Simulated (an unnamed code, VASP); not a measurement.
## Two plane-wave programs on Co3Si

```
Co Si
1.0
    -2.32486    2.32486    2.32486
     2.32486   -2.32486    2.32486
     2.32486    2.32486   -2.32486
Co Si
3 1
Direct
  0.00000 0.50000 0.50000
  0.50000 0.00000 0.50000
  0.50000 0.50000 0.00000
  0.00000 0.00000 0.00000
```

Alike in both runs: task single point; functional PBE; k mesh 6 × 6 × 6; occupations gaussian, width 0.1 eV; collinear spin.

|  | VASP | unnamed code |
| --- | --- | --- |
| version | VASP 6.6.1 | unnamed code |
| potentials or method | VASP PAW PBE potentials, release 64 (Co, Si), cutoff 520 eV | scalar-relativistic, plane waves, PAW |
| valence electrons in the cell | 31 | 55 |

```tsv
	VASP	unnamed code	unnamed code less VASP
gap on the k mesh at the Fermi level (eV)	none	none	-
pressure (GPa)	2.6	3.1	+0.50
net moment per atom (μB)	1.08	1.10	+0.020
size of the moment on the site where the two differ most (μB)	1.44	1.45	+0.018
```

Site moments also hang on the region over which each program counts them. A gap of «none» marks a metal or a gap that the smearing closes. VASP's potentials hold 31 valence electrons a cell and the unnamed code's 55, so a difference there can come from the potentials and not from the codes.

Cost of the runs:

|  | VASP | unnamed code |
| --- | --- | --- |
| wall time | not given | 5.4 s |
| run on | 1 core | 1 thread |
| processor | Intel Xeon 6975P-C | Intel Xeon Platinum 8259CL (Skylake/Cascade Lake) |
| launch command | `mpirun -np 1 vasp_std > vasp.out` | `dft run input.yaml --threads 1 --pin off --max-ram 2560MiB --backend cpu --events-out ev --progress --plain --runs-dir out` |

Each time is that of a single run on a host shared with other jobs, which can slow it. A run may also have computed things that aren't shown. The unnamed code was a development build. These times show the scale of the cost.
